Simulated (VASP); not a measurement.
A run of VASP 6.6.1 is set up as follows.

The input INCAR:

```
SYSTEM = RbCuBr3
PREC = Accurate
ENCUT = 520
EDIFF = 1E-6
ISMEAR = 0
SIGMA = 0.1
LREAL = .False.
LASPH = .True.
NELM = 150
ALGO = Normal
ISIF = 2
LWAVE = .False.
LCHARG = .False.
ISPIN = 2
MAGMOM = 0 1 0 0 0
LORBIT = 11
LMAXMIX = 4
GGA = PE
NBANDS = 32
```

Contents of KPOINTS:

```
regular mesh
0
Gamma
  4 4 4
  0 0 0
```

File POSCAR:

```
RbCuBr3
1.0
    5.1324023763      0.0000000000      0.0000000000
    0.0000000000      5.1538623021      0.0000000000
   -0.0052388542      0.0000000000      5.1468833635
Rb Cu Br
1 1 3
Direct
    0.0145410800      0.0000000000      0.0056688900
    0.5143850500      0.5000000000      0.5051278100
    0.0135319600      0.5000000000      0.5062795500
    0.5134436000      0.0000000000      0.5064477900
    0.5140983000      0.5000000000      0.0064759500
```

Potentials or basis: VASP PAW PBE potentials, release 64 (Rb_sv, Cu, Br).

Launch:

```sh
$ cat potpaw_PBE.64/Rb_sv/POTCAR potpaw_PBE.64/Cu/POTCAR potpaw_PBE.64/Br/POTCAR > POTCAR
$ mpirun -np 1 vasp_std > vasp.out
```

Question: Predict the net moment.

Answer: 0.00 μB per cell.

Question: What does it give for the pressure?

Answer: 1.4 GPa.

Question: Predict the largest force.

Answer: 0.023 eV/Å.

Forces in eV/Å, atoms in the order of the input:
```
Rb  -0.004  0.000  0.003
Cu  -0.012  0.000  0.020
Br   0.014  0.000 -0.001
Br   0.003  0.000 -0.003
Br  -0.001  0.000 -0.019
```

Time and hardware: the PBE single point behind this (5 atoms in its input) needed 2.7 min of wall time on one MPI rank of AMD EPYC 9R45 (Zen 5). The host was shared, so the time is rough.
